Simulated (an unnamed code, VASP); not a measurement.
## Ru: VASP beside the unnamed code

```
CELL_PARAMETERS angstrom
-1.50036 1.50036 1.50036
1.50036 -1.50036 1.50036
1.50036 1.50036 -1.50036
ATOMIC_POSITIONS crystal
Ru 0.00000 0.00000 0.00000
```

Alike in both runs: functional LDA; k mesh 15 × 15 × 15; occupations fermi-dirac, width 0.1 eV; no spin polarisation.

The unnamed code relaxed the structure, and its values are those at the end. VASP's run is a single point on that final structure, the one shown.

```csv
,VASP,unnamed code
version,VASP 6.6.1,unnamed code
potentials or method,"VASP PAW LDA potentials, release 64 (Ru_pv), cutoff 520 eV","plane waves (420 eV) with PAW, scalar-relativistic"
valence electrons in the cell,14,16
```

```tsv
	VASP	unnamed code	unnamed code less VASP
pressure (GPa)	0.9	0.0	-0.88
```

LDA's correlation is that of Perdew and Zunger in VASP and of Perdew and Wang (1992) in the unnamed code. VASP's potentials hold 14 valence electrons a cell and the unnamed code's 16, so a difference there can come from the potentials and not from the codes.

Run times:

|  | VASP | unnamed code |
| --- | --- | --- |
| wall time | not given | 2.4 s |
| run on | 1 core | 2 threads |
| processor | Intel Xeon 8259CL | Arm Neoverse V1 |
| launch command | `mpirun -np 1 vasp_std > vasp.out` | not recorded |

Each time is that of a single run on a shared host, so it is rough. The unnamed code's time covers its whole relaxation, of 4 steps. The unnamed code was a development build. These times show the scale of the cost.
